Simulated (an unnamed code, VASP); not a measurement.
**Ni: VASP beside the unnamed code**

INCAR

```
SYSTEM = Ni
ALGO = Normal ; EDIFF = 1E-7
EDIFFG = -0.01 ; ENCUT = 590
GGA = PE ; GGA_COMPAT = .FALSE.
IBRION = 2 ; ISIF = 3
ISMEAR = 0 ; ISPIN = 2
LASPH = .TRUE. ; LCHARG = .FALSE.
LDAU = .TRUE. ; LDAUJ = 0
LDAUL = 2 ; LDAUPRINT = 1
LDAUTYPE = 2 ; LDAUU = 5
LMAXMIX = 4 ; LORBIT = 11
LREAL = .FALSE. ; LWAVE = .FALSE.
MAGMOM = 1 ; NELM = 200
NELMIN = 4 ; NSW = 60
NUPDOWN = 1.0 ; PREC = Accurate
SIGMA = 0.05
```

KPOINTS

```
k-points
0
G
  13 13 13
  0 0 0
```

POSCAR

```
Ni
1.0
    0.0000000000      1.7375729330      1.7375729330
    1.7375729330      0.0000000000      1.7375729330
    1.7375729330      1.7375729330      0.0000000000
Ni
1
Direct
    0.0000000000      0.0000000000      0.0000000000
```

input.yaml

```yaml
crystal:
  lattice:
    - [0.0, 1.737572933, 1.737572933]
    - [1.737572933, 0.0, 1.737572933]
    - [1.737572933, 1.737572933, 0.0]
  atoms:
    - { symbol: Ni, position: [0.0, 0.0, 0.0], spin: 1.0 }
hamiltonian:
  xc: pbe
  pseudopotentials: { kind: paw }
  hubbard: { sites: [{ species: Ni, l: d, u_eff: 5.0 }], double_counting: fll }
magnetization:
  spin_polarized: true
  initial_magnetization: 1.0
  spin_locking: { lock_magnetization: hard }
kpoints:
  mp_grid: { grid: [13, 13, 13] }
scf:
  occupations: { method: gaussian, width: 0.05 }
output:
  forces: true
  stress: true
  write_density: true
  write_potential: true
  elf: true
  volumetric_format: npy
relax:
  f_tol: 0.01
  max_steps: 40
  cell: { stress_tol: 0.05 }
```

Alike in both runs: task relaxation of cell and atoms; functional PBE; k mesh 13 × 13 × 13; occupations gaussian, width 0.05 eV; collinear spin; fixed moment 1 μB; Hubbard terms Ni d U = 5.0 eV.

```csv
,VASP,unnamed code
version,VASP 6.6.1,unnamed code
potentials or method,"VASP PAW PBE potentials, release 64 (Ni_sv_GW)",unnamed-code PAW
plane-wave cutoff (eV),590,420
valence electrons in the cell,18,18
```

|  | VASP | unnamed code | unnamed code less VASP |
| --- | --- | --- | --- |
| net moment per atom (μB) | 1.00 | 1.00 | 0.000 |
| size of the moment on the site where the two differ most (μB) | 1.08 | 0.98 | -0.102 |
| relaxed volume (Å³/atom) | 10.95 | 12.76 | +1.809 |
| relaxed cell length with the largest relative difference (Å) | 2.493 | 2.620 | +0.1272 |

Site moments also hang on the region over which each program counts them. The programs project onto different local orbitals, so the same U acts differently, and such runs can settle in different states.

Noted on the unnamed code's run: the magnetic or orbital state may not be the lowest; the volume moved by over 15 %; the plane-wave basis is chosen anew once the cell has moved, so the energies of steps on either side of that aren't comparable.

Time and hardware:

- unnamed code: 140 s of wall time on 1 thread of an Arm Neoverse V2, started by `dft run input.yaml --threads 1 --pin off --max-ram 2560MiB --backend cpu --events-out ev --progress --plain --runs-dir out`.

Each time is that of a single run on a shared host, so it is rough. The unnamed code's time covers its whole relaxation, of 15 steps. The unnamed code was a development build.
